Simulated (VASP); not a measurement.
RbNa3Te2: single point with PBE

RbNa3Te2:

```
Rb Na Te
1.0
     5.25533    0.00000    0.00000
    -2.62766    4.55125    0.00000
     0.00000    0.00000    8.62709
Rb Na Te
1 3 2
Direct
  0.00000 0.00000 0.00000
  0.33333 0.66667 0.34062
  0.66667 0.33333 0.65938
  0.00000 0.00000 0.50000
  0.33333 0.66667 0.71581
  0.66667 0.33333 0.28419
```

```yaml
Program: VASP 6.6.1
Task: single point
Functional: PBE
Potentials_or_basis: VASP PAW PBE potentials, release 64 (Rb_sv, Na_pv, Te)
Cutoff: 520 eV
k_mesh: 6 × 6 × 4
Occupations: gaussian, width 0.02 eV
Spin: no spin polarisation
Dipole_correction: no
Further_INCAR_settings: ALGO = Normal; EDIFF = 1e-06; NBANDS = 30
```

* Pressure: 0.0 GPa
* Largest force: 0.007 eV/Å
* Band gap on the k mesh: 1.69 eV

Forces on the atoms (eV/Å):
```
Rb   0.000  0.000  0.000
Na   0.000  0.000 -0.003
Na   0.000  0.000  0.003
Na   0.000  0.000  0.000
Te   0.000  0.000  0.007
Te   0.000  0.000 -0.007
```

Levels at points of the mesh, in eV from the valence-band top:
```csv
k point,band 19,band 20,band 21,band 22,band 23,band 24
"(0.00, 0.00, 0.00)",-0.25,-0.25,0.00,1.69,3.13,4.21
"(0.50, 0.00, 0.00)",-0.79,-0.52,-0.49,2.60,3.62,4.31
"(0.00, 0.00, 0.50)",-0.49,-0.36,-0.36,2.68,2.89,4.24
"(0.50, 0.00, 0.50)",-0.69,-0.44,-0.32,2.83,3.42,3.64
```

It took 4.2 min on 1 thread of Intel Xeon 8259CL, with other jobs on the host, peak memory 0.38 GiB.

Caveat: spin-orbit coupling is left out, which moves the levels of the heavy elements. A k mesh can miss the band edges.
